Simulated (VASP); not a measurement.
Write the native input for VASP 6.6.1 that does the following.

```yaml
Task: single point
Functional: r2SCAN
Potentials_or_basis: VASP PAW PBE potentials, release 64 (Cs_sv)
Cutoff: 520 eV
k_mesh: 7 × 7 × 7
Occupations: gaussian, width 0.01 eV
Spin: no spin polarisation
Dipole_correction: no
Further_INCAR_settings: ALGO = Normal; EDIFF = 1e-06; NBANDS = 10
```

Cs:

```xyz
1
Lattice="-3.1349 3.1349 3.1349 3.1349 -3.1349 3.1349 3.1349 3.1349 -3.1349" Properties=species:S:1:pos:R:3 pbc="T T T"
Cs    0.0000    0.0000    0.0000
```

These files were run (other wordings do the same):

POSCAR

```
Cs
1.0
   -3.1348857123      3.1348857123      3.1348857123
    3.1348857123     -3.1348857123      3.1348857123
    3.1348857123      3.1348857123     -3.1348857123
Cs
1
Direct
    0.0000000000      0.0000000000      0.0000000000
```

INCAR.step1

```
SYSTEM = Cs
ALGO = Normal ; EDIFF = 1E-4
ENCUT = 520 ; GGA = PE
ISMEAR = 0 ; LASPH = .True.
LCHARG = .False. ; LREAL = .False.
LWAVE = .True. ; NBANDS = 10
NELM = 100 ; PREC = Accurate
SIGMA = 0.01
```

INCAR.step2

```
SYSTEM = Cs
ALGO = Normal ; EDIFF = 1E-6
ENCUT = 520 ; ISIF = 2
ISMEAR = 0 ; ISTART = 1
LASPH = .True. ; LCHARG = .True.
LELF = .True. ; LMIXTAU = .True.
LREAL = .False. ; LVHAR = .True.
LWAVE = .False. ; METAGGA = R2SCAN
NBANDS = 10 ; NELM = 100
PREC = Accurate ; SIGMA = 0.01
```

KPOINTS

```
k-points
0
Gamma
  7 7 7
  0 0 0
```

Potentials or basis: VASP PAW PBE potentials, release 64 (Cs_sv).

Launch:

```bash
$ cat potpaw_PBE.64/Cs_sv/POTCAR > POTCAR
$ cp INCAR.step1 INCAR
$ mpirun -np 1 vasp_std > vasp.out
$ cp INCAR.step2 INCAR
$ mpirun -np 1 vasp_std > vasp.out
```

It gave:

```json
{
  "Pressure": "0.0 GPa",
  "Band gap on the k mesh": "zero (an odd number of electrons rules out a gap without spin polarisation)"
}
```

Caveat: the PAW data sets were made with another functional, which shifts forces and pressure a little; spin-orbit coupling is left out, which moves the levels of the heavy elements.

Wall time 84 s on 1 thread of Intel Xeon 8481C (shared host), peak memory 0.26 GiB.
